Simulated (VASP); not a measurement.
The system is Lu.

```
Lu
1.0
     3.50310    0.00000    0.00000
    -1.75155    3.03377    0.00000
     0.00000    0.00000    5.55090
Lu
2
Cartesian
  0.0000 2.0225 1.3877
  1.7516 1.0113 4.1632
```

- Program: VASP 6.6.1
- Task: relaxation of cell and atoms
- Functional: LDA
- Potentials or basis: VASP PAW PBE potentials, release 64 (Lu)
- Cutoff: 600 eV
- k mesh: 14 × 14 × 8
- Occupations: fermi-dirac, width 0.05 eV
- Spin: no spin polarisation

At the start: pressure -5.4 GPa; volume 29.50 Å³/atom.

Q: Where does the relaxation end?

A: Over 6 steps the energy falls by 63.8 meV/atom and the volume is 26.09 Å³/atom (-11.5 %); space group P6_3/mmc (No. 194, to 0.1 Å) before and after.

Step by step:
| step | energy change (eV) | largest force (eV/Å) | pressure (GPa) | volume (Å³) |
| --- | --- | --- | --- | --- |
| 1 | 0.0000 | 0.0000 | -5.42 | 58.99 |
| 2 | -0.1202 | 0.0000 | 1.75 | 50.88 |
| 3 | -0.1265 | 0.0000 | 0.02 | 52.28 |
| 4 | -0.1265 | 0.0000 | 0.14 | 52.15 |
| 5 | -0.1275 | 0.0000 | 0.07 | 52.17 |
| 6 | -0.1276 | 0.0000 | 0.05 | 52.18 |

Final structure:
```cif
data_structure
_symmetry_space_group_name_H-M 'P 1'
_symmetry_Int_Tables_number 1
_cell_length_a 3.3875
_cell_length_b 3.3875
_cell_length_c 5.2509
_cell_angle_alpha 90.000
_cell_angle_beta 90.000
_cell_angle_gamma 120.000
_cell_volume 52.18
loop_
_atom_site_label
_atom_site_type_symbol
_atom_site_fract_x
_atom_site_fract_y
_atom_site_fract_z
_atom_site_occupancy
Lu1 Lu 0.33333 0.66667 0.25000 1
Lu2 Lu 0.66667 0.33333 0.75000 1
```

Caveat: the PAW data sets were made with another functional, which shifts forces and pressure a little.

Run time: the LDA cell relaxation behind this (2 atoms in its input) took 33 min of wall time on one MPI rank of Intel Xeon 8259CL. Launch command: `mpirun -np 1 vasp_std > vasp.out`. The host was shared, so the time is rough.
